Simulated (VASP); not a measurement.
Se:

```
Se
1.0
     4.57053    0.00000    0.00000
    -2.28526    3.95819    0.00000
     0.00000    0.00000    5.09359
Se
3
Direct
  0.21860 0.00000 0.33333
  0.00000 0.21860 0.66667
  0.78140 0.78140 0.00000
```

* Program: VASP 6.6.1
* Task: relaxation of shape and atoms at fixed volume
* Functional: PBE
* Potentials or basis: VASP PAW PBE potentials, release 64 (Se)
* Cutoff: 600 eV
* k mesh: 6 × 6 × 6
* Occupations: gaussian, width 0.02 eV
* Spin: no spin polarisation

At the start: pressure -1.2 GPa; volume 30.72 Å³/atom.

How do energy, volume and symmetry change on relaxing?

Over 6 steps the energy falls by 2.9 meV/atom; space group P3_121 (No. 152, to 0.1 Å) before and after.

The path:
```
step  energy change (eV)  largest force (eV/Å)  pressure (GPa)  volume (Å³)
   1              0.0000                0.2541           -1.22        92.15
   2             -0.0076                0.0660           -0.48        92.15
   3             -0.0083                0.0145           -0.18        92.15
   4             -0.0083                0.0204           -0.15        92.15
   5             -0.0086                0.0133           -0.13        92.15
   6             -0.0088                0.0029           -0.11        92.15
```

Final structure:
```
Se
1.0
     4.59654    0.00000    0.00000
    -2.29827    3.98072    0.00000
     0.00000    0.00000    5.03611
Se
3
Direct
  0.21512 0.00000 0.33333
  0.00000 0.21512 0.66667
  0.78488 0.78488 0.00000
```

Cost: the PBE cell relaxation behind this (3 atoms in its input) needed 2.1 min (wall time) on one MPI rank of Intel Xeon Platinum 8488C (Sapphire Rapids). Launch command: `mpirun -np 1 vasp_std > vasp.out`. The host was shared with other jobs, which can slow a run.
